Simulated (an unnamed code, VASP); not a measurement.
**TaF3: VASP beside the unnamed code**

```xyz
4
Lattice="3.9012 0.0000 0.0000 0.0000 3.9012 0.0000 0.0000 0.0000 3.9012" Properties=species:S:1:pos:R:3 pbc="T T T"
Ta    0.0000    0.0000    0.0000
F     0.0000    0.0000    1.9506
F     0.0000    1.9506    0.0000
F     1.9506    0.0000    0.0000
```

Alike in both runs: task relaxation of cell and atoms; functional PBE; k mesh 7 × 7 × 7; occupations fermi-dirac, width 0.05 eV; no spin polarisation; Hubbard terms Ta d U = 1.0 eV.

```csv
,VASP,unnamed code
version,VASP 6.6.1,unnamed code
potentials or method,"VASP PAW PBE potentials, release 64 (Ta_pv, F)",unnamed-code PAW
plane-wave cutoff (eV),600,420
valence electrons in the cell,32,34
```

|  | VASP | unnamed code | unnamed code less VASP |
| --- | --- | --- | --- |
| gap on the k mesh at the Fermi level, each at its own relaxed structure (eV) | none | none | - |
| relaxed volume (Å³/atom) | 17.71 | 17.62 | -0.088 |
| relaxed length of the cell vector where the two differ most in proportion (Å) | 4.138 | 4.131 | -0.0069 |

The programs project onto different local orbitals, so the same U acts differently, and such runs can settle in different states. A gap of «none» marks a metal or a gap that the smearing closes. VASP's potentials hold 32 valence electrons a cell and the unnamed code's 34, so a difference there can come from the potentials and not from the codes.

Spin-orbit coupling is off throughout. Noted on VASP's run: the volume moved by over 15 %. Noted on the unnamed code's run: the volume moved by over 15 %; the plane-wave basis is chosen anew once the cell has moved, so the energies of steps on either side of that aren't comparable.

How long it took:

|  | VASP | unnamed code |
| --- | --- | --- |
| wall time | not given | 13 s |
| run on | 1 core | 2 threads |
| processor | AMD EPYC 7R13 | Arm Neoverse V1 |
| launch command | `mpirun -np 1 vasp_std > vasp.out` | `dft run input.yaml --threads 2 --pin off --max-ram 5632MiB --backend cpu --events-out ev --progress --plain --runs-dir out` |

Each time is that of a single run on a shared host, so it is rough. The unnamed code's time covers its whole relaxation, of 10 steps. The unnamed code was a development build.
